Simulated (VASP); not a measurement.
# Ta4S in VASP: further runs

Runs on Ta4S. Level: PBE. Tasks: relaxation of the atoms.

Everything below comes from runs of VASP 6.6.1. Logs are shortened: lines on timing, memory, paths and dates and some standing lists are left out, and cuts for length are marked.

## 1. The cell of the first run

The cell holds a slab with vacuum, 5 atoms: a = 3.319 Å, b = 3.319 Å, c = 20.300 Å, α = 90.00°, β = 90.00°, γ = 90.00°.

## 2. Relaxation of the atoms, PBE

File INCAR:

```
PREC = Accurate ; ENCUT = 520
EDIFF = 1E-7 ; ISMEAR = 0
SIGMA = 0.1 ; LREAL = F
LASPH = T ; NELM = 100
ALGO = Normal ; ISIF = 2
LWAVE = F ; LCHARG = F
LDIPOL = T ; IDIPOL = 3
DIPOL = 0.5 0.5 0.359 ; GGA = PE
IBRION = 2 ; NSW = 36
EDIFFG = -0.025 ; KPAR = 4
```

File KPOINTS:

```
regular mesh
0
Gamma
  8 8 1
```

File POSCAR:

```
Ta4S
1.0
    3.3189671341      0.0000000000      0.0000000000
    0.0000000000      3.3189671341      0.0000000000
    0.0000000000      0.0000000000     20.2996559613
Ta S
4 1
Selective dynamics
Direct
    0.5000000000      0.5000000000      0.1970476745  F F F
    0.0000000000      0.0000000000      0.2787970189  F F F
    0.5000000000      0.5000000000      0.3599139055  F F F
    0.0000000000      0.0000000000      0.4334879359  F F F
    0.1250000000      0.3750000000      0.5280708196  F F T
```

Potentials or basis: VASP PAW PBE potentials, release 64 (Ta_pv, S).

Run with:

```sh
cat potpaw_PBE.64/Ta_pv/POTCAR potpaw_PBE.64/S/POTCAR > POTCAR
mpirun -np 4 vasp_std > vasp.out
```

OUTCAR:

```text
PREC = Accurate
   ENCUT = 520
   EDIFF = 1E-7
   ISMEAR = 0
   LREAL = F
   LASPH = T
   NELM = 100
   ISIF = 2
   GGA = PE
   IBRION = 2
   NSW = 36
   EDIFFG = -0.025

 ion  position               nearest neighbor table
   1  0.500  0.500  0.197-   2 2.87   2 2.87   2 2.87   2 2.87   3 3.31
   2  0.000  0.000  0.279-   3 2.87   3 2.87   3 2.87   3 2.87   1 2.87   1 2.87   1 2.87   1 2.87
                             4 3.14
   3  0.500  0.500  0.360-   4 2.78   4 2.78   4 2.78   4 2.78   2 2.87   2 2.87   2 2.87   2 2.87
                             1 3.31
   4  0.000  0.000  0.433-   5 2.33   3 2.78   3 2.78   3 2.78   3 2.78   5 2.86   2 3.14
   5  0.125  0.375  0.528-   4 2.33   4 2.86

  LATTYP: Found a simple tetragonal cell.
 ALAT       =     3.3189671341
 C/A-ratio  =     6.1162569984

  Lattice vectors:

 A1 = (   3.3189671341,   0.0000000000,   0.0000000000)
 A2 = (   0.0000000000,   3.3189671341,   0.0000000000)
 A3 = (   0.0000000000,   0.0000000000,  20.2996559613)

Analysis of symmetry for initial positions (statically):
=====================================================================
 Subroutine PRICEL returns:
 Original cell was already a primitive cell.

 Routine SETGRP: Setting up the symmetry group for a
 simple tetragonal supercell.

 Subroutine GETGRP returns: Found  1 space group operations
 (whereof  1 operations were pure point group operations)
 out of a pool of 16 trial point group operations.

The static configuration has the point symmetry C_1 .

Analysis of symmetry for dynamics (positions and initial velocities):
=====================================================================
 Subroutine PRICEL returns:
 Original cell was already a primitive cell.

 Routine SETGRP: Setting up the symmetry group for a
 simple tetragonal supercell.

 Subroutine GETGRP returns: Found  1 space group operations
 (whereof  1 operations were pure point group operations)
 out of a pool of 16 trial point group operations.

The dynamic configuration has the point symmetry C_1 .

Analysis of constrained symmetry for selective dynamics:
=====================================================================
 Subroutine PRICEL returns:
 Original cell was already a primitive cell.

 Routine SETGRP: Setting up the symmetry group for a
 simple tetragonal supercell.

 Subroutine GETGRP returns: Found  1 space group operations
 (whereof  1 operations were pure point group operations)
 out of a pool of 16 trial point group operations.

The constrained configuration has the point symmetry C_1 .

 Subroutine INISYM returns: Found  1 space group operations
 (whereof  1 operations are pure point group operations),
 and found     1 'primitive' translations

----------------------------------------------------------------------------------------

                                     Primitive cell

  volume of cell :     223.6117

  direct lattice vectors                    reciprocal lattice vectors
     3.318967134  0.000000000  0.000000000     0.301298555  0.000000000  0.000000000
     0.000000000  3.318967134  0.000000000     0.000000000  0.301298555  0.000000000
     0.000000000  0.000000000 20.299655961     0.000000000  0.000000000  0.049261919

  length of vectors
     3.318967134  3.318967134 20.299655961     0.301298555  0.301298555  0.049261919

  position of ions in fractional coordinates (direct lattice)
     0.500000000  0.500000000  0.197047674
     0.000000000  0.000000000  0.278797019
     0.500000000  0.500000000  0.359913906
     0.000000000  0.000000000  0.433487936
     0.125000000  0.375000000  0.528070820

  ion indices of the primitive-cell ions
   primitive index   ion index
                 1           1
                 2           2
                 3           3
                 4           4
                 5           5

----------------------------------------------------------------------------------------

 KPOINTS: regular mesh

Automatic generation of k-mesh.
 Grid dimensions read from file:
 generate k-points for:    8    8    1

 Generating k-lattice:

  Cartesian coordinates                     Fractional coordinates (reciprocal lattice)
     0.037662319  0.000000000  0.000000000     0.125000000  0.000000000  0.000000000
     0.000000000  0.037662319  0.000000000     0.000000000  0.125000000  0.000000000
     0.000000000  0.000000000  0.049261919     0.000000000  0.000000000  1.000000000

  Length of vectors
     0.037662319  0.037662319  0.049261919

  Shift w.r.t. Gamma in fractional coordinates (k-lattice)
     0.000000000  0.000000000  0.000000000

 Subroutine IBZKPT returns following result:
 ===========================================

 Found     34 irreducible k-points:

 Following reciprocal coordinates:
            Coordinates               Weight
  0.000000  0.000000  0.000000      1.000000
  0.125000  0.000000  0.000000      2.000000
  0.000000  0.125000  0.000000      2.000000
  0.250000  0.000000  0.000000      2.000000
  0.000000  0.250000  0.000000      2.000000
  0.375000  0.000000  0.000000      2.000000
[... 16 lines left out ...]
 -0.250000  0.250000  0.000000      2.000000
  0.375000  0.250000  0.000000      2.000000
 [... further k-points ...]
   k-points           NKPTS =     34   k-points in BZ     NKDIM =     34   number of bands    NBANDS=     30
   number of dos      NEDOS =    301   number of ions     NIONS =      5
   total plane-waves  NPLWV = 125440
   dimension x,y,z NGX =    28 NGY =   28 NGZ =  160
   dimension x,y,z NGXF=    56 NGYF=   56 NGZF=  320
   ions per type =               4   1
   NGX,Y,Z   is equivalent  to a cutoff of  14.03, 14.03, 13.10 a.u.
   NGXF,Y,Z  is equivalent  to a cutoff of  28.05, 28.05, 26.21 a.u.
 SYSTEM =  unknown system
   PREC   = accura    normal or accurate (medium, high low for compatibility)
   ISTART =      0    job   : 0-new  1-cont  2-samecut
   ICHARG =      2    charge: 1-file 2-atom 10-const
   ISPIN  =      1    spin polarized calculation?
   LNONCOLLINEAR =      F non collinear calculations
   LSORBIT =      F    spin-orbit coupling
   LASPH  =      T    aspherical Exc in radial PAW
   ENCUT  =  520.0 eV  38.22 Ry    6.18 a.u.   6.17  6.17 37.74*2*pi/ulx,y,z
   NELM   =    100;   NELMIN=  2; NELMDL= -5     # of ELM steps
   EDIFF  = 0.1E-06   stopping-criterion for ELM
   LREAL  =      F    real-space projection
   EDIFFG = -.3E-01   stopping-criterion for IOM
   NSW    =     36    number of steps for IOM
   IBRION =      2    ionic relax: 0-MD 1-quasi-New 2-CG
   NFREE  =      1    steps in history (QN), initial steepest desc. (CG)
   ISIF   =      2    stress and relaxation
   ISYM   =      2    0-nonsym 1-usesym 2-fastsym
   POTIM  = 0.5000    time-step for ionic-motion
   TEBEG  =    0.0;   TEEND  =   0.0 temperature during run
   PSTRESS=    0.0 pullay stress
   NELECT =      50.0000    total number of electrons
   NUPDOWN=      -1.0000    fix difference up-down
   EMIN   =  10.00;   EMAX   =-10.00  energy-range for DOS
   EFERMI =   0.00;   METHOD = LEGACY
   ISMEAR =     0;   SIGMA  =   0.10  broadening in eV -4-tet -1-fermi 0-gaus
   EFERMI_NEDOS =   21; number of points for ismear=-14 and -15
   IALGO  =     38    algorithm
   IMIX   =      4    mixing-type and parameters
     AMIX     =   0.40;   BMIX     =  1.00
     AMIX_MAG =   1.60;   BMIX_MAG =  1.00
  volume/ion in A,a.u.               =      44.72       301.80
  Fermi-wavevector in a.u.,A,eV,Ry     =   0.993650  1.877726 13.433572  0.987340
  Thomas-Fermi vector in A             =   2.125546
   LORBIT       =      0    0 simple, 1 ext, 2 COOP (PROOUT), +10 PAW based schemes
   GGA     = PE    functional components
   LHFCALC =     F    Hartree Fock is set to
   AEXX    =    0.0000 exact exchange contribution
   IVDW    =     0    specifies the selected vdW correction
   LEPSILON=     F    determine dielectric tensor
   LRPA    =     F    only Hartree local field effects (RPA)
 conjugate gradient relaxation of ions
 non-spin polarized calculation
 Gauss-broadening in eV      SIGMA  =   0.10
  energy-cutoff  :      520.00
  volume of cell :      223.61
 maximum number of plane-waves:      6059
 NGX is ok and might be reduce to    28

 dipolmoment           0.000000      0.000000     -0.048055 electrons x Angstroem

--------------------------------------- Ionic step        1  -------------------------------------------

 number of electron      49.9999994 magnetization

 Free energy of the ion-electron system (eV)
  ---------------------------------------------------
  ext. energy  EPLUGINS =         0.00000000
  ---------------------------------------------------
  free energy    TOTEN  =       -49.19500892 eV

  energy without entropy =      -49.17035537  energy(sigma->0) =      -49.18268215

------------------------ aborting loop because EDIFF is reached ----------------------------------------

  FORCE on cell =-STRESS in cart. coord.  units (eV):
  Direction    XX          YY          ZZ          XY          YZ          ZX
  --------------------------------------------------------------------------------------
  -------------------------------------------------------------------------------------
  Total       -1.6256347     -3.3709120     -0.7109179      0.7050126      1.2699468      0.1799864
  in kB      -11.6476675    -24.1525739     -5.0937244      5.0514131      9.0991647      1.2896018
  external PRESSURE =     -13.6313220 kB  Pullay stress =       0.0000000 kB
[... 63 lines left out ...]
  energy  without entropy=      -49.2014644434  energy(sigma->0) =      -49.21365398

--------------------------------------- Ionic step        3  -------------------------------------------

 number of electron      49.9999995 magnetization

 dipolmoment           0.000000      0.000000      0.114320 electrons x Angstroem

 Free energy of the ion-electron system (eV)
  ---------------------------------------------------
  ext. energy  EPLUGINS =         0.00000000
  ---------------------------------------------------
  free energy    TOTEN  =       -49.23481205 eV

  energy without entropy =      -49.21104254  energy(sigma->0) =      -49.22292729

 E-fermi :  -0.4772     XC(G=0):  -5.9134

 val. band max:       -0.5069615494   @ k =   0.0000   0.3750   0.0000
 cond. band min:      -0.4568051007   @ k =   0.3750   0.0000   0.0000
 fundamental gap:      0.0501564487
 Fermi energy:        -0.4772137863

 k-point     1 :       0.0000    0.0000    0.0000
  band No.  band energies     occupation
      1     -35.4458      2.00000
      2     -35.2685      2.00000
      3     -35.2580      2.00000
      4     -34.7655      2.00000
      5     -34.7327      2.00000
      6     -34.7206      2.00000
[... 781 lines left out ...]
     29       1.2570      0.00000
     30       1.4653      0.00000

 [... further k-points ...]

------------------------ aborting loop because EDIFF is reached ----------------------------------------

 vacuum level on the upper side and lower side of the slab       (xc-potential included)         0.761        -1.121

  FORCE on cell =-STRESS in cart. coord.  units (eV):
  Direction    XX          YY          ZZ          XY          YZ          ZX
  --------------------------------------------------------------------------------------
  -------------------------------------------------------------------------------------
  Total       -1.1265481     -2.4096427      1.1343561      0.9203511      2.1089505      0.5231238
  in kB       -8.0717135    -17.2650823      8.1276578      6.5943127     15.1106236      3.7481807
  external PRESSURE =      -5.7363793 kB  Pullay stress =       0.0000000 kB

 VOLUME and BASIS-vectors are now :
 -----------------------------------------------------------------------------
  energy-cutoff  :      520.00
  volume of cell :      223.61
      direct lattice vectors                 reciprocal lattice vectors
     3.318967134  0.000000000  0.000000000     0.301298555  0.000000000  0.000000000
     0.000000000  3.318967134  0.000000000     0.000000000  0.301298555  0.000000000
     0.000000000  0.000000000 20.299655961     0.000000000  0.000000000  0.049261919
[... 11 lines left out ...]
  FREE ENERGIE OF THE ION-ELECTRON SYSTEM (eV)
  ---------------------------------------------------
  free  energy   TOTEN  =       -49.2348120491 eV

  energy  without entropy=      -49.2110425404  energy(sigma->0) =      -49.22292729

 reached required accuracy - stopping structural energy minimisation

 vacuum level on the upper side and lower side of the slab         5.210         3.275
```

Run time: 3.6 min. Hardware: 4 MPI ranks of AMD EPYC 9R45 (Zen 5), shared host; peak memory 0.47 GiB.

Results:

- Free energy: -49.2348 eV
- Energy gained by relaxing: 8.0 meV/atom
- Ionic steps: 3
- Band gap on the k mesh: zero (bands 25 and 26 overlap by 0.66 eV)

Step by step:
```tsv
step	energy change (eV)	largest force on free atoms (eV/Å)	pressure (GPa)
1	0.0000	0.9184	-1.36
2	-0.0308	0.4592	-0.95
3	-0.0398	0.0039	-0.57
```

Final structure:
```yaml
crystal:
  lattice:
    - [3.31897, 0.00000, 0.00000]
    - [0.00000, 3.31897, 0.00000]
    - [0.00000, 0.00000, 20.29966]
  atoms:
    - { symbol: Ta, position: [0.50000, 0.50000, 0.19705] }
    - { symbol: Ta, position: [0.00000, 0.00000, 0.27880] }
    - { symbol: Ta, position: [0.50000, 0.50000, 0.35991] }
    - { symbol: Ta, position: [0.00000, 0.00000, 0.43349] }
    - { symbol: S, position: [0.12500, 0.37500, 0.52403] }
```

Levels at points of the mesh, in eV from the Fermi level:
| k point | band 23 | band 24 | band 25 | band 26 | band 27 | band 28 |
| --- | --- | --- | --- | --- | --- | --- |
| (0.00, 0.00, 0.00) | -0.13 | 0.38 | 0.38 | 0.48 | 0.58 | 0.91 |
| (0.50, 0.00, 0.00) | -0.83 | -0.26 | 0.09 | 0.19 | 0.80 | 1.02 |
| (0.00, 0.50, 0.00) | -0.87 | -0.42 | 0.18 | 0.25 | 0.76 | 0.97 |
| (0.50, 0.50, 0.00) | -1.32 | -0.87 | -0.29 | 0.02 | 1.83 | 2.06 |

Caveat: spin-orbit coupling is left out, which moves the levels of the heavy elements.

## 3. Relaxation of the atoms, PBE

File INCAR:

```
  PREC = Accurate
  ENCUT = 520
  EDIFF = 1E-6
  ISMEAR = 0
  SIGMA = 0.1
  LREAL = False
  LASPH = True
  NELM = 80
  ALGO = Fast
  ISIF = 2
  LWAVE = False
  LCHARG = False
  LDIPOL = True
  IDIPOL = 3
  DIPOL = 0.5 0.5 0.358
  GGA = PE
  IBRION = 2
  NSW = 36
  EDIFFG = -0.025
  KPAR = 4
```

File KPOINTS:

```
Automatic mesh
0
Gamma
  8 8 1
```

POSCAR: that of step 2 with these lines changed.

```diff
@@ -13,2 +13,2 @@
     0.0000000000      0.0000000000      0.4334879359  F F F
-    0.1250000000      0.3750000000      0.5280708196  F F T
+    0.2500000000      0.3750000000      0.5231446277  F F T
```

Potentials or basis: VASP PAW PBE potentials, release 64 (Ta_pv, S).

Run with:

```sh
cat potpaw_PBE.64/Ta_pv/POTCAR potpaw_PBE.64/S/POTCAR > POTCAR
mpirun -np 4 vasp_std > vasp.out
```

OUTCAR:

```text
PREC = Accurate
   ENCUT = 520
   EDIFF = 1E-6
   ISMEAR = 0
   LREAL = False
   LASPH = True
   NELM = 80
   ISIF = 2
   GGA = PE
   IBRION = 2
   NSW = 36
   EDIFFG = -0.025

 ion  position               nearest neighbor table
   1  0.500  0.500  0.197-   2 2.87   2 2.87   2 2.87   2 2.87   3 3.31
   2  0.000  0.000  0.279-   3 2.87   3 2.87   3 2.87   3 2.87   1 2.87   1 2.87   1 2.87   1 2.87
                             4 3.14
   3  0.500  0.500  0.360-   4 2.78   4 2.78   4 2.78   4 2.78   2 2.87   2 2.87   2 2.87   2 2.87
                             1 3.31
   4  0.000  0.000  0.433-   5 2.36   3 2.78   3 2.78   3 2.78   3 2.78   5 2.88   2 3.14
   5  0.250  0.375  0.523-   4 2.36   4 2.88

  LATTYP: Found a simple tetragonal cell.
 ALAT       =     3.3189671341
 C/A-ratio  =     6.1162569984

  Lattice vectors:

[... 294 lines left out ...]

 val. band max:       -0.2677984618   @ k =   0.5000   0.3750   0.0000
 cond. band min:      -0.2590893617   @ k =   0.0000   0.1250   0.0000
 fundamental gap:      0.0087091000
 Fermi energy:        -0.2649560094

 k-point     1 :       0.0000    0.0000    0.0000
  band No.  band energies     occupation
      1     -35.2645      2.00000
      2     -35.0819      2.00000
      3     -35.0753      2.00000
      4     -34.7300      2.00000
      5     -34.7035      2.00000
      6     -34.6715      2.00000
[... 781 lines left out ...]
     29       1.5119      0.00000
     30       1.8564      0.00000

 [... further k-points ...]

------------------------ aborting loop because EDIFF is reached ----------------------------------------

 vacuum level on the upper side and lower side of the slab       (xc-potential included)         0.527        -0.890

  FORCE on cell =-STRESS in cart. coord.  units (eV):
  Direction    XX          YY          ZZ          XY          YZ          ZX
  --------------------------------------------------------------------------------------
  -------------------------------------------------------------------------------------
  Total       -1.1023277     -1.3051164      0.2079368      1.8005289      2.4035481      1.4351037
  in kB       -7.8981742     -9.3511550      1.4898664     12.9007838     17.2214147     10.2825134
  external PRESSURE =      -5.2531543 kB  Pullay stress =       0.0000000 kB
[... 20 lines left out ...]
  FREE ENERGIE OF THE ION-ELECTRON SYSTEM (eV)
  ---------------------------------------------------
  free  energy   TOTEN  =       -49.4392117269 eV

  energy  without entropy=      -49.4097698627  energy(sigma->0) =      -49.42449079

 reached required accuracy - stopping structural energy minimisation

 vacuum level on the upper side and lower side of the slab         4.915         3.452
```

Wall time 9.2 min (4 MPI ranks of AMD EPYC 9755, shared host); peak memory 0.47 GiB.

Results:

```yaml
Free_energy: -49.4392 eV
Energy_gained_by_relaxing: 18.9 meV/atom
Ionic_steps: 3
Band_gap_on_the_k_mesh: zero (bands 25 and 26 overlap by 0.54 eV)
```

The path:
```
step  energy change (eV)  largest force on free atoms (eV/Å)  pressure (GPa)
   1              0.0000                              1.2943           -1.70
   2             -0.0650                              0.7698           -1.20
   3             -0.0946                              0.0021           -0.53
```

Final structure:
```cif
data_structure
_symmetry_space_group_name_H-M 'P 1'
_symmetry_Int_Tables_number 1
_cell_length_a 3.3190
_cell_length_b 3.3190
_cell_length_c 20.2997
_cell_angle_alpha 90.000
_cell_angle_beta 90.000
_cell_angle_gamma 90.000
_cell_volume 223.61
loop_
_atom_site_label
_atom_site_type_symbol
_atom_site_fract_x
_atom_site_fract_y
_atom_site_fract_z
_atom_site_occupancy
Ta1 Ta 0.50000 0.50000 0.19705 1
Ta2 Ta 0.00000 0.00000 0.27880 1
Ta3 Ta 0.50000 0.50000 0.35991 1
Ta4 Ta 0.00000 0.00000 0.43349 1
S1 S 0.25000 0.37500 0.51643 1
```

Caveat: spin-orbit coupling is left out, which moves the levels of the heavy elements.

The gap in the log of VASP goes by the Fermi energy; the results here count the filled bands.